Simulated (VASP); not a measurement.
Here is a VASP 6.6.1 calculation.

INCAR

```
PREC = Accurate ; ENCUT = 600
EDIFF = 1E-7 ; ISMEAR = -1
SIGMA = 0.05 ; LREAL = False
LASPH = True ; NELM = 120
ALGO = Normal ; ISIF = 3
LWAVE = False ; LCHARG = False
GGA = PE ; IVDW = 12
IBRION = 2 ; NSW = 60
EDIFFG = -0.01 ; GGA_COMPAT = False
NELMIN = 4
```

File KPOINTS:

```
Automatic mesh
0
Gamma
  8 8 8
```

File POSCAR:

```
SiO2
1.0
   -2.4772904627      2.4772904627      3.6556712422
    2.4772904627     -2.4772904627      3.6556712422
    2.4772904627      2.4772904627     -3.6556712422
Si O
2 4
Direct
    0.7500000000      0.2500000000      0.5000000000
    0.0000000000      0.0000000000      0.0000000000
    0.8750000000      0.0282138700      0.6532138700
    0.7782138700      0.1250000000      0.1532138700
    0.9717861300      0.6250000000      0.8467861300
    0.3750000000      0.2217861300      0.3467861300
```

Potentials or basis: VASP PAW PBE potentials, release 64 (Si, O).

Launch:

```sh
$ cat potpaw_PBE.64/Si/POTCAR potpaw_PBE.64/O/POTCAR > POTCAR
$ mpirun -np 1 vasp_std > vasp.out
```

(1) Predict the relaxed cell.

(2) What does it give for the space group after relaxing (to 0.1 Å)?

(3) Predict the band gap on the k mesh.

Answers

(1) a = 5.047 Å, b = 5.047 Å, c = 5.047 Å, α = 122.02°, β = 122.02°, γ = 86.53°.

(2) I-42d (No. 122).

(3) 5.93 eV.

Time and hardware: the PBE+D3(BJ) cell relaxation behind this (6 atoms in its input) took 18 min of wall time on one MPI rank of virtual AMD Turin. The host was shared with other jobs, which can slow a run.
